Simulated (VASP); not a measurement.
Write the native input for VASP 6.6.1 that does the following.

| Property | Result |
| --- | --- |
| Task | single point |
| Functional | PBEsol |
| Potentials or basis | VASP PAW PBE potentials, release 64 (Hf_pv, In_d, Si, O) |
| Cutoff | 520 eV |
| k mesh | 6 × 6 × 3 |
| Occupations | fermi-dirac, width 0.05 eV |
| Spin | no spin polarisation |
| Dipole correction | no |
| Further INCAR settings | ALGO = Normal; EDIFF = 1e-06; NBANDS = 63 |

The structure of HfIn4SiO6 lies in POSCAR:

```
HfIn4SiO6
1.0
    5.2774300000      0.0000000000      0.0000000000
   -2.6387200000      4.5703900000      0.0000000000
    0.0000000000      0.0000000000     10.5590500000
Hf In Si O
1 4 1 6
Direct
    0.6666700000      0.3333300000      0.0000000000
    0.0000000000      0.0000000000      0.3044600000
    0.0000000000      0.0000000000      0.6955400000
    0.3333300000      0.6666700000      0.7891900000
    0.3333300000      0.6666700000      0.2108100000
    0.0000000000      0.0000000000      0.0000000000
    0.9730000000      0.7049600000      0.8997200000
    0.2950400000      0.0270000000      0.1002800000
    0.2950400000      0.2680400000      0.8997200000
    0.7319600000      0.7049600000      0.1002800000
    0.7319600000      0.0270000000      0.8997200000
    0.9730000000      0.2680400000      0.1002800000
```

One way to write it, as run:

INCAR

```
SYSTEM = HfIn4SiO6
PREC     = Accurate       ! precision mode
ENCUT    = 520            ! plane-wave cutoff, eV
EDIFF    = 1E-6           ! SCF threshold, eV
ISMEAR   = -1             ! smearing method
SIGMA    = 0.05           ! smearing width, eV
LREAL    = .False.        ! projectors in reciprocal space
LASPH    = .True.         ! aspherical terms in the spheres
NELM     = 60             ! most SCF steps
ALGO     = Normal         ! electronic algorithm
ISIF     = 2              ! what is computed and relaxed
LWAVE    = .False.        ! write WAVECAR
LCHARG   = .False.        ! write CHGCAR
GGA      = PS             ! functional
NBANDS   = 63             ! bands
```

KPOINTS

```
Automatic mesh
0
Gamma
  6 6 3
  0 0 0
```

Potentials or basis: VASP PAW PBE potentials, release 64 (Hf_pv, In_d, Si, O).

Command:

```bash
$ cat potpaw_PBE.64/Hf_pv/POTCAR potpaw_PBE.64/In_d/POTCAR potpaw_PBE.64/Si/POTCAR potpaw_PBE.64/O/POTCAR > POTCAR
$ mpirun -np 1 vasp_std > vasp.out
```

Results of the run:

```json
{
  "Pressure": "-3.3 GPa",
  "Largest force": "0.299 eV/Å",
  "Band gap on the k mesh": "0.05 eV (least direct gap 1.64 eV)"
}
```

Caveat: the cell stands under tension; semilocal functionals underestimate gaps, and a narrow one can read as zero; the PAW data sets were made with another functional, which shifts forces and pressure a little; spin-orbit coupling is left out, which moves the levels of the heavy elements.

Wall time 7.4 min on 1 thread of AMD EPYC 9R45 96-Core Processor (Zen 5) (shared host), peak memory 0.63 GiB.
